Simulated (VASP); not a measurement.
# HfH5 (P6/mmm) in VASP: further runs, part 2 of 2

VASP 6.6.1. Earlier steps stand in the parts before.

## 3. Single point, PBE

This run uses another cell than the first one, of 6.40 Å³/atom.

The input, INCAR:

```
PREC = Accurate
ENCUT = 520
EDIFF = 1E-7
ISMEAR = 0
SIGMA = 0.1
LREAL = F
LASPH = T
NELM = 80
ALGO = Normal
ISIF = 2
LWAVE = F
LCHARG = F
GGA = PE
NBANDS = 16
```

The input, KPOINTS:

```
Automatic mesh
0
Gamma
  6 6 4
```

The input, POSCAR:

```
HfH5
1.0
    3.8372075512     -0.0000000028      0.0000000000
   -1.9186037731      3.3231192204      0.0000000000
    0.0000000000      0.0000000000      3.0101520357
Hf H
1 5
Direct
    0.0000000000      0.0000000000      0.5000000000
    0.5000000000      0.0000000000      0.0000000000
    0.0000000000      0.5000000000      0.0000000000
    0.5000000000      0.5000000000      0.0000000000
    0.3333333333      0.6666666667      0.0000000000
    0.6666666667      0.3333333333      0.0000000000
```

Potentials or basis: VASP PAW PBE potentials, release 64 (Hf_pv, H).

Run with:

```console
> cat potpaw_PBE.64/Hf_pv/POTCAR potpaw_PBE.64/H/POTCAR > POTCAR
> mpirun -np 1 vasp_std > vasp.out
```

OUTCAR:

```text
PREC = Accurate
   ENCUT = 520
   EDIFF = 1E-7
   ISMEAR = 0
   LREAL = F
   LASPH = T
   NELM = 80
   ISIF = 2
   GGA = PE

 ion  position               nearest neighbor table
   1  0.000  0.000  0.500-
   2  0.500  0.000  0.000-
   3  0.000  0.500  0.000-
   4  0.500  0.500  0.000-
   5  0.333  0.667  0.000-
   6  0.667  0.333  0.000-

  LATTYP: Found a hexagonal cell.
 ALAT       =     3.8372075512
 C/A-ratio  =     0.7844642218

  Lattice vectors:

 A1 = (   3.8372075512,  -0.0000000028,   0.0000000000)
 A2 = (  -1.9186037731,   3.3231192204,   0.0000000000)
 A3 = (   0.0000000000,   0.0000000000,   3.0101520357)

Analysis of symmetry for initial positions (statically):
=====================================================================
 Subroutine PRICEL returns:
 Original cell was already a primitive cell.

 Routine SETGRP: Setting up the symmetry group for a
 hexagonal supercell.

 Subroutine GETGRP returns: Found 24 space group operations
 (whereof 24 operations were pure point group operations)
 out of a pool of 24 trial point group operations.

The static configuration has the point symmetry D_6h.

Analysis of symmetry for dynamics (positions and initial velocities):
=====================================================================
 Subroutine PRICEL returns:
 Original cell was already a primitive cell.

 Routine SETGRP: Setting up the symmetry group for a
 hexagonal supercell.

 Subroutine GETGRP returns: Found 24 space group operations
[... 121 lines left out ...]
   EFERMI =   0.00;   METHOD = LEGACY
   ISMEAR =     0;   SIGMA  =   0.10  broadening in eV -4-tet -1-fermi 0-gaus
   EFERMI_NEDOS =   21; number of points for ismear=-14 and -15
   IALGO  =     38    algorithm
   IMIX   =      4    mixing-type and parameters
     AMIX     =   0.40;   BMIX     =  1.00
     AMIX_MAG =   1.60;   BMIX_MAG =  1.00
  volume/ion in A,a.u.               =       6.40        43.17
  Fermi-wavevector in a.u.,A,eV,Ry     =   1.196893  2.261800 19.491069  1.432553
  Thomas-Fermi vector in A             =   2.332822
   LORBIT       =      0    0 simple, 1 ext, 2 COOP (PROOUT), +10 PAW based schemes
   GGA     = PE    functional components
   LHFCALC =     F    Hartree Fock is set to
   AEXX    =    0.0000 exact exchange contribution
   IVDW    =     0    specifies the selected vdW correction
   LEPSILON=     F    determine dielectric tensor
   LRPA    =     F    only Hartree local field effects (RPA)
 non-spin polarized calculation
 Gauss-broadening in eV      SIGMA  =   0.10
  energy-cutoff  :      520.00
  volume of cell :       38.38
 maximum number of plane-waves:      1049
 NGX is ok and might be reduce to    30

 number of electron      15.0000005 magnetization

 Free energy of the ion-electron system (eV)
  ---------------------------------------------------
  ext. energy  EPLUGINS =         0.00000000
  ---------------------------------------------------
  free energy    TOTEN  =       -22.61229895 eV

  energy without entropy =      -22.60888776  energy(sigma->0) =      -22.61059335

 E-fermi :   4.6144     XC(G=0): -10.8821

 val. band max:        4.4504948166   @ k =   0.3333  -0.0000   0.5000
 cond. band min:       4.6750074008   @ k =   0.3333   0.3333   0.2500
 fundamental gap:      0.2245125842
 Fermi energy:         4.6143797554

 k-point     1 :       0.0000    0.0000    0.0000
  band No.  band energies     occupation
      1     -27.1895      2.00000
      2     -27.1895      2.00000
      3     -26.6822      2.00000
      4      -9.5409      2.00000
      5       0.6124      2.00000
      6       0.6124      2.00000
[... 376 lines left out ...]
      3     -27.1723      2.00000
      4      -5.7576      2.00000
      5      -5.7576      2.00000
      6       1.6701      2.00000
[... 8 lines left out ...]
     15      12.4641      0.00000
     16      14.8714      0.00000

------------------------ aborting loop because EDIFF is reached ----------------------------------------

  FORCE on cell =-STRESS in cart. coord.  units (eV):
  Direction    XX          YY          ZZ          XY          YZ          ZX
  --------------------------------------------------------------------------------------
  -------------------------------------------------------------------------------------
  Total       -0.2091324     -0.2091324     -0.2442110     -0.0000000      0.0000000      0.0000000
  in kB       -8.7293588     -8.7293588    -10.1935648     -0.0000000      0.0000000      0.0000000
  external PRESSURE =      -9.2174275 kB  Pullay stress =       0.0000000 kB

 VOLUME and BASIS-vectors are now :
 -----------------------------------------------------------------------------
  energy-cutoff  :      520.00
  volume of cell :       38.38
      direct lattice vectors                 reciprocal lattice vectors
     3.837207551 -0.000000003  0.000000000     0.260606180  0.150461048  0.000000000
    -1.918603773  3.323119220  0.000000000     0.000000000  0.300922096  0.000000000
     0.000000000  0.000000000  3.010152036     0.000000000  0.000000000  0.332209134

 POSITION                                       TOTAL-FORCE (eV/Angst)
 -----------------------------------------------------------------------------------
      0.00000      0.00000      1.50508        -0.000000      0.000000      0.000000
      1.91860     -0.00000      0.00000        -0.000000      0.000000      0.000000
     -0.95930      1.66156      0.00000        -0.000000      0.000000      0.000000
      0.95930      1.66156      0.00000        -0.000000      0.000000      0.000000
      0.00000      2.21541      0.00000        -0.000000     -0.000000      0.000000
      1.91860      1.10771      0.00000         0.000000      0.000000      0.000000
 -----------------------------------------------------------------------------------
    total drift:                                0.000000      0.000000      0.000000

  FREE ENERGIE OF THE ION-ELECTRON SYSTEM (eV)
  ---------------------------------------------------
  free  energy   TOTEN  =       -22.6122989512 eV

  energy  without entropy=      -22.6088877556  energy(sigma->0) =      -22.61059335
```

stdout:

```text
POSCAR found type information on POSCAR HfH
 POSCAR found :  2 types and       6 ions
 scaLAPACK will be used
 LDA part: xc-table for (Slater+PW92), standard interpolation
 POSCAR, INCAR and KPOINTS ok, starting setup
 FFT: planning ... GRIDC
 FFT: planning ... GRID_SOFT
 FFT: planning ... GRID
 WAVECAR not read
 entering main loop
```

It took 8.5 s on 1 thread of Intel Xeon 8481C, shared host; peak memory 0.16 GiB.

What came out:

```
Free energy            : -22.6123 eV
Pressure               : -0.9 GPa
Band gap on the k mesh : zero (an odd number of electrons rules out a gap without spin polarisation)
```

Levels at points of the mesh, in eV from the Fermi level:
| k point | band 5 | band 6 | band 7 | band 8 | band 9 | band 10 | band 11 | band 12 |
| --- | --- | --- | --- | --- | --- | --- | --- | --- |
| (0.00, 0.00, 0.00) | -4.00 | -4.00 | -3.45 | -1.93 | 2.98 | 3.56 | 3.56 | 5.04 |
| (0.50, 0.00, 0.00) | -10.30 | -3.09 | -3.07 | 1.88 | 2.05 | 2.15 | 2.89 | 3.25 |
| (0.00, 0.00, 0.50) | -4.18 | -2.55 | -1.61 | -1.61 | -0.75 | -0.75 | 0.63 | 0.63 |
| (0.50, 0.00, 0.50) | -8.63 | -4.08 | -1.80 | 0.53 | 2.48 | 2.91 | 3.00 | 3.40 |

Caveat: the k points lie up to 0.52 Å⁻¹ apart, too coarse for converged energies and pressures of a metal; spin-orbit coupling is left out, which moves the levels of the heavy elements; an odd number of electrons without spin polarisation forces a metal; a magnetic or distorted state may lie lower.

## 4. Relaxation of cell and atoms, PBE

This run uses another cell than the first one, of 6.40 Å³/atom.

The input, INCAR:

```
SYSTEM = HfH5
ALGO = Normal
EDIFF = 1E-6
EDIFFG = -0.04
ENCUT = 600
GGA = PE
IBRION = 2
ISIF = 3
ISMEAR = 0
LASPH = .TRUE.
LCHARG = .FALSE.
LREAL = .FALSE.
LWAVE = .FALSE.
NELM = 80
NSW = 90
PREC = Accurate
SIGMA = 0.1
```

The input, KPOINTS:

```
k-points
0
G
  6 6 6
  0 0 0
```

POSCAR, as its differences from that of step 3:

```diff
@@ -2,4 +2,4 @@
 1.0
-    3.8372075512     -0.0000000028      0.0000000000
-   -1.9186037731      3.3231192204      0.0000000000
+    3.8372075512      0.0000000000      0.0000000000
+   -1.9186037756      3.3231192189      0.0000000000
     0.0000000000      0.0000000000      3.0101520357
```

Run with:

```console
> cat potpaw_PBE.64/Hf_pv/POTCAR potpaw_PBE.64/H/POTCAR > POTCAR
> mpirun -np 1 vasp_std > vasp.out
```

Run time: 38 s. Hardware: 1 thread of Intel Xeon (Emerald Rapids), shared host; peak memory 0.18 GiB.

It converged, with:

- Free energy: -22.7187 eV
- Relaxed volume: 6.28 Å³/atom
- Relaxed cell: a = 3.861 Å, b = 3.861 Å, c = 2.921 Å, α = 90.00°, β = 90.00°, γ = 120.00°
- Space group after relaxing (to 0.1 Å): P6/mmm (No. 191)
- Energy gained by relaxing: 4.4 meV/atom
- Ionic steps: 5
- Pressure after relaxing: 0.4 GPa
- Band gap on the k mesh: zero (an odd number of electrons rules out a gap without spin polarisation)

Stress tensor (GPa, compression positive):
```
0.43 0.00 0.00
0.00 0.43 0.00
0.00 0.00 0.21
```

The path:
| step | energy change (eV) | largest force (eV/Å) | pressure (GPa) | volume (Å³) |
| --- | --- | --- | --- | --- |
| 1 | 0.0000 | 0.0000 | -1.67 | 38.38 |
| 2 | -0.0165 | 0.0000 | -0.66 | 38.01 |
| 3 | -0.0252 | 0.0000 | 0.79 | 37.53 |
| 4 | -0.0252 | 0.0000 | 0.84 | 37.51 |
| 5 | -0.0262 | 0.0000 | 0.36 | 37.71 |

Final structure:
```
Hf H
1.0
     3.86119    0.00000    0.00000
    -1.93060    3.34389    0.00000
     0.00000    0.00000    2.92063
Hf H
1 5
Direct
  0.00000 0.00000 0.50000
  0.50000 0.00000 0.00000
  0.00000 0.50000 0.00000
  0.50000 0.50000 0.00000
  0.33333 0.66667 0.00000
  0.66667 0.33333 0.00000
```

Levels at points of the mesh, in eV from the Fermi level:
| k point | band 5 | band 6 | band 7 | band 8 | band 9 | band 10 | band 11 |
| --- | --- | --- | --- | --- | --- | --- | --- |
| (0.00, 0.00, 0.00) | -4.13 | -4.13 | -3.52 | -1.93 | 3.60 | 4.02 | 4.02 |
| (0.50, 0.00, 0.00) | -10.30 | -3.11 | -3.09 | 1.78 | 2.13 | 2.63 | 3.30 |
| (0.00, 0.00, 0.50) | -3.96 | -2.47 | -1.56 | -1.56 | -0.84 | -0.84 | 0.81 |
| (0.50, 0.00, 0.50) | -8.45 | -4.08 | -1.60 | 0.71 | 2.78 | 3.01 | 3.06 |

Caveat: spin-orbit coupling is left out, which moves the levels of the heavy elements; an odd number of electrons without spin polarisation forces a metal; a magnetic or distorted state may lie lower.

## 5. Overview

```csv
task,cell,k mesh,cutoff (eV),gap on the mesh (eV),pressure (GPa)
single point,"a = 3.870, b = 3.870, c = 2.946 Å, angles 90.0, 90.0, 120.0°, 6 atoms",12 × 12 × 12,520,none,-0.9
single point,"a = 3.837, b = 3.837, c = 3.010 Å, angles 90.0, 90.0, 120.0°, 6 atoms",6 × 6 × 4,520,none,-0.9
relaxation of cell and atoms,"relaxed from a = 3.837, b = 3.837, c = 3.010 Å, angles 90.0, 90.0, 120.0°, 6 atoms",6 × 6 × 6,600,none,0.4
```

Alike in all rows: level PBE; potentials or basis VASP PAW PBE potentials, release 64 (Hf_pv, H); no spin polarisation; smearing gaussian 0.1 eV.

Caveats: some runs use coarse meshes; spin-orbit coupling is left out, which moves the levels of the heavy elements; an odd number of electrons without spin polarisation forces a metal; a magnetic or distorted state may lie lower.

Total energies depend on the potentials used, so only differences within one code and one set of settings carry meaning.

The gap in the log of VASP goes by the Fermi energy; the results here count the filled bands.